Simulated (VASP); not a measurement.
Here is a VASP 6.6.1 calculation.

File INCAR:

```
SYSTEM = CoSi
ALGO     = Normal         ! electronic algorithm
EDIFF    = 1E-7           ! SCF threshold, eV
ENCUT    = 520            ! plane-wave cutoff, eV
GGA      = PE             ! functional
ISIF     = 2              ! what is computed and relaxed
ISMEAR   = -1             ! smearing method
LASPH    = .TRUE.         ! aspherical terms in the spheres
LCHARG   = .FALSE.        ! write CHGCAR
LREAL    = .FALSE.        ! projectors in reciprocal space
LWAVE    = .FALSE.        ! write WAVECAR
NBANDS   = 21             ! bands
NELM     = 60             ! most SCF steps
PREC     = Accurate       ! precision mode
SIGMA    = 0.08           ! smearing width, eV
```

Contents of KPOINTS:

```
k-points
0
G
  12 12 7
  0 0 0
```

The input POSCAR:

```
CoSi
1.0
    3.2986983995      0.0000000000      0.0000000000
   -1.6493491998      2.8567566134      0.0000000000
    0.0000000000      0.0000000000      4.9590924181
Co Si
2 2
Direct
    0.0000000000      0.0000000000      0.0000000000
    0.0000000000      0.0000000000      0.5000000000
    0.3333333333      0.6666666667      0.2500000000
    0.6666666667      0.3333333333      0.7500000000
```

Potentials or basis: VASP PAW PBE potentials, release 64 (Co, Si).

Command:

```bash
$ cat potpaw_PBE.64/Co/POTCAR potpaw_PBE.64/Si/POTCAR > POTCAR
$ mpirun -np 1 vasp_std > vasp.out
```

**Question.** Predict the band gap on the k mesh.

**Answer.** Zero (bands 13 and 14 overlap by 2.89 eV).

**Question.** What does it give for the pressure?

**Answer.** 12.4 GPa.

Stress tensor (GPa, compression positive):
```
12.35  0.00  0.00
 0.00 12.35  0.00
 0.00  0.00 12.63
```

Caveat: the cell stands under pressure; the run has no spin polarisation. Spin polarisation is off, so any magnetic state and its effect on volume and gap are missing.

Time and hardware: the PBE single point behind this (4 atoms in its input) needed 34 s of wall time on one MPI rank of Intel Xeon 6975P-C (Granite Rapids). The host was shared, so the time is rough.
